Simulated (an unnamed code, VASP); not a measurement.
CsSnI3: VASP beside the unnamed code

```
Cs I Sn
1.0
     6.20570    0.00000    0.00000
     0.00000    6.20570    0.00000
     0.00000    0.00000    6.20570
Cs I Sn
1 3 1
Direct
  0.00000 0.00000 0.00000
  0.50000 0.50000 0.00000
  0.50000 0.00000 0.50000
  0.00000 0.50000 0.50000
  0.50000 0.50000 0.50000
```

Alike in both runs: functional PBE0; k mesh 4 × 4 × 4; occupations fermi-dirac, width 0.05 eV; no spin polarisation.

|  | VASP | unnamed code |
| --- | --- | --- |
| version | VASP 6.6.1 | unnamed code |
| potentials or method | VASP PAW PBE potentials, release 64 (Cs_sv, I, Sn_d) | unnamed-code PAW |
| plane-wave cutoff (eV) | 520 | 420 |
| valence electrons in the cell | 44 | 74 |
| task | single point | band structure |

VASP gave:

| Property | Result |
| --- | --- |
| gap on the k mesh at the Fermi level (eV) | 1.23 |
| least direct gap on the mesh (eV) | 1.23 |
| pressure (GPa) | 0.4 |

Problem. What did the unnamed code give for the same quantities?

Solution. gap on the k mesh at the Fermi level (eV): 1.21; least direct gap on the mesh (eV): 1.21; pressure (GPa): 0.5.

VASP's potentials hold 44 valence electrons a cell and the unnamed code's 74, so a difference there can come from the potentials and not from the codes.

Spin-orbit coupling is off throughout.

Time and hardware:

- unnamed code: 134 s of wall time on 1 NVIDIA H100 GPU, with 2 threads of an AMD EPYC 7R13 (Zen 3).

Each time is that of a single run on a shared host, so it is rough. A run may also have computed things that aren't shown. The unnamed code was a development build. These times show the scale of the cost.
